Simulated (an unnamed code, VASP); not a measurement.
## Hf7GeO15: VASP beside the unnamed code

```
CELL_PARAMETERS angstrom
-3.60477 3.60477 5.26471
3.60477 -3.60477 5.26471
3.60477 3.60477 -5.26471
ATOMIC_POSITIONS crystal
Hf 0.06193 0.02451 0.53650
Hf 0.99620 0.50763 0.99076
Hf 0.54588 0.04035 0.02278
Hf 0.99390 0.99552 0.94110
Hf 0.98035 0.52946 0.48232
Hf 0.51735 0.02849 0.51247
Hf 0.51595 0.51195 0.99424
Ge 0.40741 0.45619 0.45980
O 0.21247 0.38922 0.91790
O 0.21063 0.80269 0.32265
O 0.65469 0.91941 0.79603
O 0.39597 0.15139 0.74593
O 0.63247 0.38019 0.23279
O 0.88624 0.15071 0.33369
O 0.93762 0.65446 0.78775
O 0.03372 0.35040 0.18001
O 0.17735 0.89925 0.77854
O 0.65322 0.38651 0.76619
O 0.51693 0.85157 0.16554
O 0.30246 0.13142 0.28729
O 0.29881 0.51284 0.67011
O 0.85616 0.07150 0.67292
O 0.86177 0.68232 0.28060
```

Alike in both runs: functional PBE; k mesh 1 × 1 × 1; occupations fermi-dirac, width 0.01 eV; no spin polarisation.

The unnamed code relaxed the structure, and its values are those at the end. VASP's run is a single point on that final structure, the one shown.

|  | VASP | unnamed code |
| --- | --- | --- |
| version | VASP 6.6.1 | unnamed code |
| potentials or method | VASP PAW PBE potentials, release 64 (Hf_pv, Ge_d, O) | plane-wave PAW DFT |
| plane-wave cutoff (eV) | 520 | 420 |
| valence electrons in the cell | 174 | 286 |

The unnamed code gave:

* rms of the force components (eV/Å): 0.002

Question: Which values does VASP return?

Answer: rms of the force components (eV/Å): 0.052.

VASP's potentials hold 174 valence electrons a cell and the unnamed code's 286, so a difference there can come from the potentials and not from the codes.

Neither program's run includes spin-orbit coupling.

Run times:

- unnamed code: 18 s of wall time on 1 NVIDIA H100 GPU, with 2 threads of an AMD EPYC 7R13 (Zen 3).

Each run was timed once on a host shared with other jobs, which can slow it. The unnamed code's time covers its whole relaxation, of 17 steps. The unnamed code was a development build. These times show the scale of the cost.
